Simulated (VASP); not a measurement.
# SiGe (P6_3/mmc) in VASP: further runs, part 2 of 2

VASP 6.6.1. The steps go on from the part before.

### 5 Single point, PBE, collinear spin, zero start

File INCAR:

```
  PREC = Accurate
  ENCUT = 500
  EDIFF = 1E-6
  ISMEAR = -1
  SIGMA = 0.02
  LREAL = False
  LASPH = True
  NELM = 200
  ALGO = Normal
  ISIF = 2
  LWAVE = False
  LCHARG = False
  ISPIN = 2
  MAGMOM = 0 0 0 0
  LORBIT = 11
  GGA = PE
  NBANDS = 30
  GGA_COMPAT = False
```

File KPOINTS:

```
regular mesh
0
Gamma
  6 6 4
```

File POSCAR:

```
SiGe
1.0
    4.1812584869      0.0000000000      0.0000000000
   -2.0906292435      3.6210760695      0.0000000000
    0.0000000000      0.0000000000      5.5207042643
Ge Si
2 2
Direct
    0.3333333333      0.6666666667      0.2500000000
    0.6666666667      0.3333333333      0.7500000000
    0.6666666667      0.3333333333      0.2500000000
    0.3333333333      0.6666666667      0.7500000000
```

Potentials or basis: VASP PAW PBE potentials, release 64 (Ge_d, Si).

Launch:

```
> cat potpaw_PBE.64/Ge_d/POTCAR potpaw_PBE.64/Si/POTCAR > POTCAR
> mpirun -np 1 vasp_std > vasp.out
```

OUTCAR:

```text
PREC = Accurate
   ENCUT = 500
   EDIFF = 1E-6
   ISMEAR = -1
   LREAL = False
   LASPH = True
   NELM = 200
   ISIF = 2
   ISPIN = 2
   LORBIT = 11
   GGA = PE

 ion  position               nearest neighbor table
   1  0.333  0.667  0.250-   3 2.41   3 2.41   3 2.41   4 2.76   4 2.76
   2  0.667  0.333  0.750-   4 2.41   4 2.41   4 2.41   3 2.76   3 2.76
   3  0.667  0.333  0.250-   1 2.41   1 2.41   1 2.41   2 2.76   2 2.76
   4  0.333  0.667  0.750-   2 2.41   2 2.41   2 2.41   1 2.76   1 2.76

  LATTYP: Found a hexagonal cell.
 ALAT       =     4.1812584869
 C/A-ratio  =     1.3203451261

  Lattice vectors:

 A1 = (   4.1812584869,   0.0000000000,   0.0000000000)
 A2 = (  -2.0906292435,   3.6210760695,   0.0000000000)
 A3 = (   0.0000000000,   0.0000000000,   5.5207042643)

Analysis of symmetry for initial positions (statically):
[... 1589 lines left out ...]
------------------------ aborting loop because EDIFF is reached ----------------------------------------

  FORCE on cell =-STRESS in cart. coord.  units (eV):
  Direction    XX          YY          ZZ          XY          YZ          ZX
  --------------------------------------------------------------------------------------
  -------------------------------------------------------------------------------------
  Total        1.1792814      1.1792814      0.4766555     -0.0000000      0.0000000      0.0000000
  in kB       22.6041861     22.6041861      9.1364191     -0.0000000      0.0000000      0.0000000
  external PRESSURE =      18.1149304 kB  Pullay stress =       0.0000000 kB

 VOLUME and BASIS-vectors are now :
 -----------------------------------------------------------------------------
  energy-cutoff  :      500.00
  volume of cell :       83.59
      direct lattice vectors                 reciprocal lattice vectors
     4.181258487  0.000000000  0.000000000     0.239162444  0.138080502  0.000000000
    -2.090629244  3.621076069  0.000000000     0.000000000  0.276161003  0.000000000
     0.000000000  0.000000000  5.520704264     0.000000000  0.000000000  0.181136310

 POSITION                                       TOTAL-FORCE (eV/Angst)
 -----------------------------------------------------------------------------------
     -0.00000      2.41405      1.38018        -0.000000      0.000000      0.000000
      2.09063      1.20703      4.14053        -0.000000      0.000000      0.000000
      2.09063      1.20703      1.38018        -0.000000      0.000000      0.000000
     -0.00000      2.41405      4.14053         0.000000     -0.000000      0.000000
 -----------------------------------------------------------------------------------
    total drift:                               -0.000000      0.000000     -0.000000

  FREE ENERGIE OF THE ION-ELECTRON SYSTEM (eV)
  ---------------------------------------------------
  free  energy   TOTEN  =       -18.3147381834 eV

  energy  without entropy=      -18.3124370586  energy(sigma->0) =      -18.31358762

 total charge

# of ion       s       p       d       tot
------------------------------------------
    1        1.158   1.206  10.034  12.398
    2        1.158   1.206  10.034  12.398
    3        0.804   0.807   0.000   1.610
    4        0.804   0.807   0.000   1.610
--------------------------------------------------
tot          3.924   4.025  20.068  28.017

 magnetization (x)

# of ion       s       p       d       tot
------------------------------------------
    1        0.000   0.000   0.000   0.000
    2        0.000   0.000   0.000   0.000
    3       -0.000  -0.000   0.000  -0.000
    4       -0.000  -0.000   0.000  -0.000
--------------------------------------------------
tot         -0.000   0.000   0.000   0.000
```

OSZICAR:

```text
N       E                     dE             d eps       ncg     rms          rms(c)
DAV:   1     0.292547282275E+03    0.29255E+03   -0.16472E+04  3120   0.252E+03
DAV:   2     0.305303282236E+02   -0.26202E+03   -0.24855E+03  2520   0.686E+02
DAV:   3    -0.162926036188E+02   -0.46823E+02   -0.46212E+02  2960   0.140E+02
DAV:   4    -0.184238488896E+02   -0.21312E+01   -0.21273E+01  3002   0.335E+01
DAV:   5    -0.184699383058E+02   -0.46089E-01   -0.46084E-01  3008   0.572E+00    0.481E+00
DAV:   6    -0.183682873261E+02    0.10165E+00   -0.48094E-02  3568   0.175E+00    0.282E+00
DAV:   7    -0.183125831023E+02    0.55704E-01   -0.68085E-02  2878   0.181E+00    0.179E-01
DAV:   8    -0.183141076406E+02   -0.15245E-02   -0.93726E-03  3082   0.909E-01    0.105E-01
DAV:   9    -0.183145840708E+02   -0.47643E-03   -0.47870E-04  2868   0.149E-01    0.586E-02
DAV:  10    -0.183147273896E+02   -0.14332E-03   -0.16067E-04  2846   0.813E-02    0.201E-02
DAV:  11    -0.183147330229E+02   -0.56333E-05   -0.10479E-05  3166   0.343E-02    0.858E-03
DAV:  12    -0.183147376699E+02   -0.46470E-05   -0.58812E-06  2512   0.161E-02    0.223E-03
DAV:  13    -0.183147381834E+02   -0.51342E-06   -0.90060E-07  2260   0.950E-03
   1 F= -.18314738E+02 E0= -.18313588E+02  d E =-.230112E-02  mag=     0.0000
```

Run time: 35 s. Hardware: 1 thread of Intel Xeon 6975P-C (Granite Rapids), shared host; peak memory 0.25 GiB.

What came out:

| Property | Result |
| --- | --- |
| Free energy | -18.3147 eV |
| Pressure | 1.8 GPa |
| Band gap on the k mesh | zero (filled and empty bands overlap) |
| Net moment | 0.00 μB per cell |
| Valence electrons inside the program's atomic spheres | Ge 12.40; Si 1.61 |

Levels at points of the mesh, in eV from the Fermi level:
Spin up:
```csv
k point,band 15,band 16,band 17,band 18,band 19,band 20,band 21,band 22
"(0.00, 0.00, 0.00)",-2.74,-2.74,-0.36,-0.36,1.23,1.37,1.53,1.53
"(0.50, 0.00, 0.00)",-4.11,-4.00,-2.41,-1.50,-1.24,2.37,4.62,5.14
"(0.00, 0.00, 0.50)",-1.80,-1.80,-1.80,-1.80,-1.18,-1.18,2.54,2.54
"(0.50, 0.00, 0.50)",-3.03,-3.03,-0.30,-0.30,0.39,0.39,2.29,2.29
```
Spin down:
```tsv
k point	band 16	band 17	band 18	band 19	band 20	band 21
(0.00, 0.00, 0.00)	-2.74	-0.36	-0.36	1.23	1.37	1.53
(0.50, 0.00, 0.00)	-4.00	-2.41	-1.50	-1.24	2.37	4.62
(0.00, 0.00, 0.50)	-1.80	-1.80	-1.80	-1.18	-1.18	2.54
(0.50, 0.00, 0.50)	-3.03	-0.30	-0.30	0.39	0.39	2.29
```

### 6 Single point, HSE06

POSCAR is that of step 5.

File INCAR.step1:

```
PREC     = Accurate       # precision mode
ENCUT    = 410            # plane-wave cutoff, eV
EDIFF    = 1E-5           # SCF threshold, eV
ISMEAR   = -1             # smearing method
SIGMA    = 0.02           # smearing width, eV
LREAL    = False          # projectors in reciprocal space
LASPH    = True           # aspherical terms in the spheres
NELM     = 120            # most SCF steps
ALGO     = Normal         # electronic algorithm
ISIF     = 2              # what is computed and relaxed
LWAVE    = True           # write WAVECAR
LCHARG   = False          # write CHGCAR
GGA      = PE             # functional
NBANDS   = 26             # bands
GGA_COMPAT= False
```

File INCAR.step2:

```
PREC     = Accurate       # precision mode
ENCUT    = 410            # plane-wave cutoff, eV
EDIFF    = 1E-6           # SCF threshold, eV
ISMEAR   = -1             # smearing method
SIGMA    = 0.02           # smearing width, eV
LREAL    = False          # projectors in reciprocal space
LASPH    = True           # aspherical terms in the spheres
NELM     = 120            # most SCF steps
ALGO     = Normal         # electronic algorithm
ISIF     = 2              # what is computed and relaxed
LWAVE    = False          # write WAVECAR
LCHARG   = False          # write CHGCAR
GGA      = PE             # functional
LHFCALC  = True           # exact exchange
HFSCREEN = 0.2079         # screening, 1/A
PRECFOCK = Normal       
ISTART   = 1            
NBANDS   = 26             # bands
GGA_COMPAT= False
```

File KPOINTS:

```
regular mesh
0
Gamma
  2 2 2
```

Potentials or basis: VASP PAW PBE potentials, release 64 (Ge_d, Si).

Launch:

```
> cat potpaw_PBE.64/Ge_d/POTCAR potpaw_PBE.64/Si/POTCAR > POTCAR
> cp INCAR.step1 INCAR
> mpirun -np 1 vasp_std > vasp.out
> cp INCAR.step2 INCAR
> mpirun -np 1 vasp_std > vasp.out
```

Run time: 79 s. Hardware: 1 thread of Intel Xeon 6975P-C (Granite Rapids), shared host; peak memory 0.28 GiB.

Results (log left out):

| Property | Result |
| --- | --- |
| Free energy | -20.2854 eV |
| Pressure | 2.5 GPa |
| Band gap on the k mesh | zero (bands 18 and 19 overlap by 1.21 eV) |

Stress tensor (GPa, compression positive):
```
 10.78   0.00   0.00
  0.00  10.78   0.00
  0.00   0.00 -14.00
```

Levels at points of the mesh, in eV from the Fermi level:
```tsv
k point	band 16	band 17	band 18	band 19	band 20	band 21
(0.00, 0.00, 0.00)	-3.12	-0.45	-0.45	1.69	2.20	2.20
(0.50, 0.00, 0.00)	-4.38	-2.50	-1.62	-1.10	3.21	5.28
(0.00, 0.00, 0.50)	-2.07	-2.07	-2.07	-1.06	-1.06	3.30
(0.50, 0.00, 0.50)	-3.34	0.01	0.12	0.86	0.86	2.93
```

Caveat: the k points lie up to 0.87 Å⁻¹ apart, too coarse for converged energies and pressures of a metal; the PAW data sets were made with another functional, which shifts forces and pressure a little.

### 7 Summary

```tsv
level	potentials or basis	spin	k mesh	cutoff (eV)	smearing	grid for exact exchange (PRECFOCK)	share of exact exchange	screening parameter	gap on the mesh (eV)	pressure (GPa)
PBE	VASP PAW PBE potentials, release 64 (Ge_d, Si)	off	6 × 6 × 4	500	fermi-dirac 0.02 eV	-	-	-	none	1.8
LDA	VASP PAW LDA potentials, release 64 (Ge_d, Si)	off	6 × 6 × 4	500	fermi-dirac 0.02 eV	-	-	-	none	-2.2
PBE	VASP PAW PBE potentials, release 64 (Ge_d, Si)	off	6 × 6 × 4	500	methfessel-paxton 0.05 eV	-	-	-	none	1.8
PBE	VASP PAW PBE potentials, release 64 (Ge_d, Si)	collinear, zero start	6 × 6 × 4	500	fermi-dirac 0.02 eV	-	-	-	none	1.8
HSE06	VASP PAW PBE potentials, release 64 (Ge_d, Si)	off	2 × 2 × 2	410	fermi-dirac 0.02 eV	Normal	0.25	0.2079 1/Å	none	2.5
```

Alike in all rows: task single point; cell as given.

Caveats: some runs use coarse meshes; the PAW data sets were made with another functional, which shifts forces and pressure a little (at least some runs).

Absolute energies hang on the potentials; compare differences alone.
